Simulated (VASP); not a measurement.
Input of a VASP 6.6.1 run:

The input INCAR:

```
SYSTEM = Be4TeSe3
PREC = Accurate
ENCUT = 600
EDIFF = 1E-6
ISMEAR = 0
SIGMA = 0.15
LREAL = .FALSE.
LASPH = .TRUE.
NELM = 120
ALGO = Normal
ISIF = 2
LWAVE = .FALSE.
LCHARG = .TRUE.
GGA = PE
LELF = .TRUE.
LVHAR = .TRUE.
NBANDS = 26
GGA_COMPAT = .FALSE.
```

KPOINTS

```
Automatic mesh
0
G
  3 3 1
  0 0 0
```

File POSCAR:

```
Be4TeSe3
1.0
    3.7507460328      0.0000000000      0.0000000000
    0.0000000000      3.7507460328      0.0000000000
    0.0000000000      0.0000000000      9.4421524033
Be Te Se
4 1 3
Direct
    0.0000000000      0.0000000000      0.2653843110
    0.5000000000      0.5000000000      0.0000000000
    0.0000000000      0.0000000000      0.7346156890
    0.5000000000      0.5000000000      0.5000000000
    0.0000000000      0.0000000000      0.0000000000
    0.5000000000      0.5000000000      0.7407476260
    0.0000000000      0.0000000000      0.5000000000
    0.5000000000      0.5000000000      0.2592523740
```

Potentials or basis: VASP PAW PBE potentials, release 64 (Be, Te, Se).

Launch:

```bash
$ cat potpaw_PBE.64/Be/POTCAR potpaw_PBE.64/Te/POTCAR potpaw_PBE.64/Se/POTCAR > POTCAR
$ mpirun -np 1 vasp_std > vasp.out
```

Task: Predict the band gap on the k mesh.

Result: Zero (filled and empty bands touch).

Task: Estimate the largest force.

Result: 0.028 eV/Å.

Task: What does it give for the pressure?

Result: 0.2 GPa.

Forces on the atoms (eV/Å):
```
Be   0.000  0.000 -0.028
Be   0.000  0.000  0.000
Be   0.000  0.000  0.028
Be   0.000  0.000  0.000
Te   0.000  0.000  0.000
Se   0.000  0.000  0.019
Se   0.000  0.000  0.000
Se   0.000  0.000 -0.019
```

Caveat: the k points lie up to 0.67 Å⁻¹ apart; spin-orbit coupling is left out, which moves the levels of the heavy elements.

Cost: the PBE single point behind this (8 atoms in its input) needed 30 s of wall time on one MPI rank of AMD EPYC 7R43 (Zen 3). The host was shared with other jobs.
